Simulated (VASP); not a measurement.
Runs of VASP 6.6.1 on NdS5. The structure is that of space group F-43m (No. 216), or close to it. The cells are those of the table. 

```csv
task,cell,k mesh,cutoff (eV),gap on the mesh (eV),pressure (GPa),largest force (eV/Å)
single point,"a = 5.386 Å, angles 60.0°, 6 atoms",4 × 4 × 4,520,none,-4.1,0.27
single point,"a = 5.794 Å, angles 60.0°, 6 atoms",4 × 4 × 4,520,none,(b),0.13
relaxation of cell and atoms,"relaxed from a = 5.794 Å, angles 60.0°, 6 atoms",4 × 4 × 4,600,none,0.2,0.02
single point,"a = 5.377 Å, angles 60.0°, 6 atoms",8 × 8 × 8,520,none,(a),0.28
```

Alike in all rows: level PBE; potentials or basis VASP PAW PBE potentials, release 64 (Nd, S); no spin polarisation; smearing gaussian 0.1 eV.

Task: Estimate the missing entries.

Result: (a) -4.3; (b) -12.3.

Caveats: spin-orbit coupling is left out, which moves the levels of the heavy elements; the run has no spin polarisation; without U or exact exchange the f levels are misplaced, which can close gaps and shift moments and volumes; the electronic state changed during the relaxation (some runs).

A k mesh can miss the band edges, and the runs leave out spin-orbit coupling on Nd.

A gap of «none» marks levels without a gap at the run's occupations.

Wall-clock times with 6 atoms in the input: PBE single point (3 runs), 98 s to 6.3 min each; PBE cell relaxation, 14 min. They ran on one MPI rank of Intel Xeon Platinum 8559C (Emerald Rapids). Launch command: `mpirun -np 1 vasp_std > vasp.out`. Each time covers all that its run computed. The hosts were shared with other jobs, which can slow a run.
